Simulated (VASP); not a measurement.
Cr: single point with BLYP

Cr:

```
Cr
1.0
     2.60465    0.00000    0.00000
    -1.30233    2.25570    0.00000
     0.00000    0.00000    4.70197
Cr
2
Direct
  0.33333 0.66667 0.25000
  0.66667 0.33333 0.75000
```

This cell differs from its parent crystal: volume scaled by 1.12.

```yaml
Program: VASP 6.6.1
Task: single point
Functional: BLYP
Potentials_or_basis: VASP PAW PBE potentials, release 64 (Cr_pv)
Cutoff: 520 eV
k_mesh: 16 × 16 × 8
Occupations: fermi-dirac, width 0.1 eV
Spin: no spin polarisation
Dipole_correction: no
Further_INCAR_settings: ALGO = Normal; EDIFF = 1e-06; NBANDS = 19
```

The pressure is -19.0 GPa and the band gap on the k mesh is zero (band 12 reaches 9.75 eV, above the bottom of band 13 at 8.67 eV).

Stress tensor (GPa, compression positive):
```
-19.86   0.00   0.00
  0.00 -19.86   0.00
  0.00   0.00 -17.23
```

Levels at points of the mesh, in eV from the Fermi level:
```
           k point  band 8  band 9  band 10  band 11  band 12  band 13  band 14  band 15  band 16  band 17
(0.00, 0.00, 0.00)   -3.55   -1.09    -0.29    -0.29    -0.15    -0.04    -0.04     0.89     0.89     1.76
(0.50, 0.00, 0.00)   -2.94   -2.68    -0.76    -0.46    -0.32    -0.06     1.81     2.29     2.38     3.39
(0.00, 0.00, 0.50)   -5.13   -1.37    -1.37    -0.26    -0.26    -0.26    -0.26     1.44     1.44     1.44
(0.50, 0.00, 0.50)   -3.21   -2.02    -2.02     0.78     0.78     1.06     1.06     2.34     2.34     2.93
```

Run time: 45 s on 1 thread of Intel Xeon 6975P-C, on a shared host, peak memory 0.19 GiB.

Caveat: the PAW data sets were made with another functional, which shifts forces and pressure a little; the run has no spin polarisation. Spin polarisation is off, so any magnetic state and its effect on volume and gap are missing.
